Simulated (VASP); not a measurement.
# NaHF2 (P1) in VASP: single point with LDA

Aim: the single point of NaHF2 with LDA.

Everything below comes from runs of VASP 6.6.1. Logs are shortened: lines on timing, memory, paths and dates and some standing lists are left out, and cuts for length are marked.

### 1 The cell of the first run

The typed cell holds 4 atoms: a = 5.050 Å, b = 5.050 Å, c = 5.050 Å, α = 40.03°, β = 40.03°, γ = 40.03°.

### 2 Single point, LDA (atom 1 (Na) moved by (-0.600, -0.600) A along x and y)

File INCAR:

```
PREC     = Accurate       # precision mode
ENCUT    = 520            # plane-wave cutoff, eV
EDIFF    = 1E-6           # SCF threshold, eV
ISMEAR   = 0              # smearing method
SIGMA    = 0.05           # smearing width, eV
LREAL    = F              # projectors in reciprocal space
LASPH    = T              # aspherical terms in the spheres
NELM     = 100            # most SCF steps
ALGO     = Normal         # electronic algorithm
ISIF     = 2              # what is computed and relaxed
LWAVE    = F              # write WAVECAR
LCHARG   = F              # write CHGCAR
GGA      = CA             # functional
NBANDS   = 19             # bands
```

File KPOINTS:

```
Automatic mesh
0
Gamma
  9 9 9
```

File POSCAR:

```
NaHF2
1.0
    1.7284452171      0.9979183114      4.6388706988
   -1.7284452171      0.9979183114      4.6388706988
    0.0000000000     -1.9958366228      4.6388706988
Na H F
1 1 2
Direct
   -0.2737749950      0.0733577888      0.2004172062
    0.5000000000      0.5000000000      0.5000000000
    0.4100000000      0.4100000000      0.4100000000
    0.5900000000      0.5900000000      0.5900000000
```

Potentials or basis: VASP PAW LDA potentials, release 64 (Na_pv, H, F).

Command:

```
> cat potpaw_LDA.64/Na_pv/POTCAR potpaw_LDA.64/H/POTCAR potpaw_LDA.64/F/POTCAR > POTCAR
> mpirun -np 1 vasp_std > vasp.out
```

OUTCAR:

```text
PREC = Accurate
   ENCUT = 520
   EDIFF = 1E-6
   ISMEAR = 0
   LREAL = F
   LASPH = T
   NELM = 100
   ISIF = 2
   GGA = CA

 ion  position               nearest neighbor table
   1  0.726  0.073  0.200-   3 1.60   4 1.86   4 2.23
   2  0.500  0.500  0.500-   3 1.25   4 1.25
   3  0.410  0.410  0.410-   2 1.25   1 1.60
   4  0.590  0.590  0.590-   2 1.25   1 1.86   1 2.23

  LATTYP: Found a trigonal (rhomboedric) cell.
 ALAT       =     5.0499985332
 COS(alpha) =     0.7657073146

  Lattice vectors:

 A1 = (   1.7284452171,   0.9979183114,   4.6388706988)
 A2 = (  -1.7284452171,   0.9979183114,   4.6388706988)
 A3 = (   0.0000000000,  -1.9958366228,   4.6388706988)

Analysis of symmetry for initial positions (statically):
=====================================================================
 Subroutine PRICEL returns:
 Original cell was already a primitive cell.

 Routine SETGRP: Setting up the symmetry group for a
 trigonal (rhombohedral) supercell.

 Subroutine GETGRP returns: Found  1 space group operations
 (whereof  1 operations were pure point group operations)
 out of a pool of 12 trial point group operations.

The static configuration has the point symmetry C_1 .

Analysis of symmetry for dynamics (positions and initial velocities):
=====================================================================
 Subroutine PRICEL returns:
 Original cell was already a primitive cell.

 Routine SETGRP: Setting up the symmetry group for a
 trigonal (rhombohedral) supercell.

 Subroutine GETGRP returns: Found  1 space group operations
 (whereof  1 operations were pure point group operations)
 out of a pool of 12 trial point group operations.

The dynamic configuration has the point symmetry C_1 .

 Subroutine INISYM returns: Found  1 space group operations
 (whereof  1 operations are pure point group operations),
 and found     1 'primitive' translations

----------------------------------------------------------------------------------------

                                     Primitive cell

  volume of cell :      48.0081

  direct lattice vectors                    reciprocal lattice vectors
     1.728445217  0.997918311  4.638870699     0.289277320  0.167014339  0.071856569
    -1.728445217  0.997918311  4.638870699    -0.289277320  0.167014339  0.071856569
     0.000000000 -1.995836623  4.638870699     0.000000000 -0.334028677  0.071856569

  length of vectors
     5.049998533  5.049998533  5.049998533     0.341670197  0.341670197  0.341670197

  position of ions in fractional coordinates (direct lattice)
     0.726225005  0.073357789  0.200417206
     0.500000000  0.500000000  0.500000000
     0.410000000  0.410000000  0.410000000
     0.590000000  0.590000000  0.590000000

  ion indices of the primitive-cell ions
   primitive index   ion index
                 1           1
                 2           2
                 3           3
                 4           4

----------------------------------------------------------------------------------------

 KPOINTS: Automatic mesh

Automatic generation of k-mesh.
 Grid dimensions read from file:
 generate k-points for:    9    9    9

 Generating k-lattice:

  Cartesian coordinates                     Fractional coordinates (reciprocal lattice)
     0.032141924  0.018557149  0.007984063     0.111111111 -0.000000000 -0.000000000
    -0.032141924  0.018557149  0.007984063    -0.000000000  0.111111111 -0.000000000
     0.000000000 -0.037114297  0.007984063    -0.000000000 -0.000000000  0.111111111

  Length of vectors
     0.037963355  0.037963355  0.037963355

  Shift w.r.t. Gamma in fractional coordinates (k-lattice)
     0.000000000  0.000000000  0.000000000

 Subroutine IBZKPT returns following result:
 ===========================================

 Found    365 irreducible k-points:

 Following reciprocal coordinates:
            Coordinates               Weight
  0.000000  0.000000  0.000000      1.000000
  0.111111 -0.000000 -0.000000      2.000000
 -0.000000  0.111111 -0.000000      2.000000
 -0.000000 -0.000000  0.111111      2.000000
  0.222222  0.000000 -0.000000      2.000000
  0.000000  0.222222 -0.000000      2.000000
[... 16 lines left out ...]
  0.333333  0.111111  0.000000      2.000000
 -0.333333  0.000000 -0.111111      2.000000
 [... further k-points ...]
   k-points           NKPTS =    365   k-points in BZ     NKDIM =    365   number of bands    NBANDS=     19
   number of dos      NEDOS =    301   number of ions     NIONS =      4
   total plane-waves  NPLWV =  64000
   dimension x,y,z NGX =    40 NGY =   40 NGZ =   40
   dimension x,y,z NGXF=    80 NGYF=   80 NGZF=   80
   ions per type =               1   1   2
   NGX,Y,Z   is equivalent  to a cutoff of  13.17, 13.17, 13.17 a.u.
   NGXF,Y,Z  is equivalent  to a cutoff of  26.34, 26.34, 26.34 a.u.
 SYSTEM =  unknown system
   PREC   = accura    normal or accurate (medium, high low for compatibility)
   ISTART =      0    job   : 0-new  1-cont  2-samecut
   ICHARG =      2    charge: 1-file 2-atom 10-const
   ISPIN  =      1    spin polarized calculation?
   LNONCOLLINEAR =      F non collinear calculations
   LSORBIT =      F    spin-orbit coupling
   LASPH  =      T    aspherical Exc in radial PAW
   ENCUT  =  520.0 eV  38.22 Ry    6.18 a.u.   9.39  9.39  9.39*2*pi/ulx,y,z
   NELM   =    100;   NELMIN=  2; NELMDL= -5     # of ELM steps
   EDIFF  = 0.1E-05   stopping-criterion for ELM
   LREAL  =      F    real-space projection
   EDIFFG = 0.1E-04   stopping-criterion for IOM
   NSW    =      0    number of steps for IOM
   IBRION =     -1    ionic relax: 0-MD 1-quasi-New 2-CG
   NFREE  =      0    steps in history (QN), initial steepest desc. (CG)
   ISIF   =      2    stress and relaxation
   ISYM   =      2    0-nonsym 1-usesym 2-fastsym
   POTIM  = 0.5000    time-step for ionic-motion
   TEBEG  =    0.0;   TEEND  =   0.0 temperature during run
   PSTRESS=    0.0 pullay stress
   NELECT =      22.0000    total number of electrons
   NUPDOWN=      -1.0000    fix difference up-down
   EMIN   =  10.00;   EMAX   =-10.00  energy-range for DOS
   EFERMI =   0.00;   METHOD = LEGACY
   ISMEAR =     0;   SIGMA  =   0.05  broadening in eV -4-tet -1-fermi 0-gaus
   EFERMI_NEDOS =   21; number of points for ismear=-14 and -15
   IALGO  =     38    algorithm
   IMIX   =      4    mixing-type and parameters
     AMIX     =   0.40;   BMIX     =  1.00
     AMIX_MAG =   1.60;   BMIX_MAG =  1.00
  volume/ion in A,a.u.               =      12.00        80.99
  Fermi-wavevector in a.u.,A,eV,Ry     =   1.262150  2.385118 21.674393  1.593023
  Thomas-Fermi vector in A             =   2.395573
   LORBIT       =      0    0 simple, 1 ext, 2 COOP (PROOUT), +10 PAW based schemes
   GGA     = CA    functional components
   LHFCALC =     F    Hartree Fock is set to
   AEXX    =    0.0000 exact exchange contribution
   IVDW    =     0    specifies the selected vdW correction
   LEPSILON=     F    determine dielectric tensor
   LRPA    =     F    only Hartree local field effects (RPA)
 non-spin polarized calculation
 Gauss-broadening in eV      SIGMA  =   0.05
  energy-cutoff  :      520.00
  volume of cell :       48.01
 maximum number of plane-waves:      1314
 NGX is ok and might be reduce to    40
   NGX = 19   NGY = 19   NGZ = 19

 number of electron      21.9999997 magnetization

 Free energy of the ion-electron system (eV)
  ---------------------------------------------------
  ext. energy  EPLUGINS =         0.00000000
  ---------------------------------------------------
  free energy    TOTEN  =       -16.36753005 eV

  energy without entropy =      -16.36753005  energy(sigma->0) =      -16.36753005

 E-fermi :  -4.0341     XC(G=0):  -8.7090

 val. band max:       -4.2573580723   @ k =  -0.4444   0.0000  -0.4444
 cond. band min:       1.9908446919   @ k =   0.0000   0.0000   0.0000
 fundamental gap:      6.2482027641
 Fermi energy:        -4.0340833471

 k-point     1 :       0.0000    0.0000    0.0000
  band No.  band energies     occupation
      1     -24.7279      2.00000
      2     -23.9058      2.00000
      3     -21.9223      2.00000
      4     -21.8037      2.00000
      5     -20.8274      2.00000
      6      -8.6414      2.00000
[... 11 lines left out ...]
     18      15.6391      0.00000
     19      16.5346      0.00000

 k-point     2 :       0.1111   -0.0000   -0.0000
  band No.  band energies     occupation
      1     -24.7324      2.00000
      2     -23.8974      2.00000
      3     -21.9257      2.00000
      4     -21.7998      2.00000
      5     -20.8277      2.00000
      6      -8.5942      2.00000
[... 11 lines left out ...]
     18      15.2878      0.00000
     19      15.8373      0.00000

 k-point     3 :      -0.0000    0.1111   -0.0000
  band No.  band energies     occupation
      1     -24.7549      2.00000
      2     -23.8841      2.00000
      3     -21.9368      2.00000
      4     -21.7631      2.00000
      5     -20.8427      2.00000
      6      -8.5958      2.00000
[... 11 lines left out ...]
     18      15.3777      0.00000
     19      16.9842      0.00000

 k-point     4 :      -0.0000   -0.0000    0.1111
  band No.  band energies     occupation
      1     -24.7254      2.00000
      2     -23.9191      2.00000
      3     -21.9324      2.00000
      4     -21.7702      2.00000
      5     -20.8339      2.00000
      6      -8.5977      2.00000
[... 407 lines left out ...]
     18      14.9352      0.00000
     19      15.5619      0.00000

 k-point    23 :       0.3333    0.1111    0.0000
  band No.  band energies     occupation
      1     -24.7469      2.00000
      2     -23.8694      2.00000
      3     -21.9405      2.00000
      4     -21.7574      2.00000
      5     -20.8506      2.00000
      6      -8.3389      2.00000
[... 11 lines left out ...]
     18      14.5378      0.00000
     19      15.6465      0.00000

 k-point    24 :      -0.3333    0.0000   -0.1111
  band No.  band energies     occupation
      1     -24.7534      2.00000
      2     -23.8799      2.00000
      3     -21.9535      2.00000
      4     -21.7504      2.00000
      5     -20.8237      2.00000
      6      -8.3318      2.00000
[... 11 lines left out ...]
     18      14.8782      0.00000
     19      16.2300      0.00000

 [... further k-points ...]

------------------------ aborting loop because EDIFF is reached ----------------------------------------

  FORCE on cell =-STRESS in cart. coord.  units (eV):
  Direction    XX          YY          ZZ          XY          YZ          ZX
  --------------------------------------------------------------------------------------
  -------------------------------------------------------------------------------------
  Total        7.0549601      2.7839545      2.7632592      1.5381823     -0.6821166     -8.1542739
  in kB      235.4458368     92.9091697     92.2185055     51.3339014    -22.7643400   -272.1333367
  external PRESSURE =     140.1911706 kB  Pullay stress =       0.0000000 kB

 VOLUME and BASIS-vectors are now :
 -----------------------------------------------------------------------------
  energy-cutoff  :      520.00
  volume of cell :       48.01
      direct lattice vectors                 reciprocal lattice vectors
     1.728445217  0.997918311  4.638870699     0.289277320  0.167014339  0.071856569
    -1.728445217  0.997918311  4.638870699    -0.289277320  0.167014339  0.071856569
     0.000000000 -1.995836623  4.638870699     0.000000000 -0.334028677  0.071856569

 POSITION                                       TOTAL-FORCE (eV/Angst)
 -----------------------------------------------------------------------------------
      1.12845      0.39792      4.63887         6.096304      4.205993     -4.929941
      0.00000      0.00000      6.95831        -0.171671     -0.126484     -0.059680
      0.00000      0.00000      5.70581        -6.607683     -2.348937      8.400132
      0.00000      0.00000      8.21080         0.683050     -1.730572     -3.410511
 -----------------------------------------------------------------------------------
    total drift:                               -0.000485     -0.000534      0.000873

  FREE ENERGIE OF THE ION-ELECTRON SYSTEM (eV)
  ---------------------------------------------------
  free  energy   TOTEN  =       -16.3675300525 eV

  energy  without entropy=      -16.3675300525  energy(sigma->0) =      -16.36753005
```

Wall time 4.6 min (1 thread of AMD EPYC 9R45 (Zen 5), shared host); peak memory 0.38 GiB.

Results:

```
Free energy            : -16.3675 eV
Pressure               : 14.0 GPa
Largest force          : 10.943 eV/Å
Band gap on the k mesh : 6.25 eV (least direct gap 6.37 eV)
```

Forces on the atoms (eV/Å):
```
Na   6.096  4.206 -4.930
H   -0.172 -0.126 -0.060
F   -6.608 -2.349  8.400
F    0.683 -1.731 -3.411
```

Caveat: the cell differs from its parent crystal (atom 1 (Na) moved by (-0.600, -0.600) A along x and y); the stress differs along the axes, from 9 to 24 GPa; forces of over 1 eV/Å act on the atoms, so gaps and moduli don't describe the material at rest. A k mesh can miss the band edges.
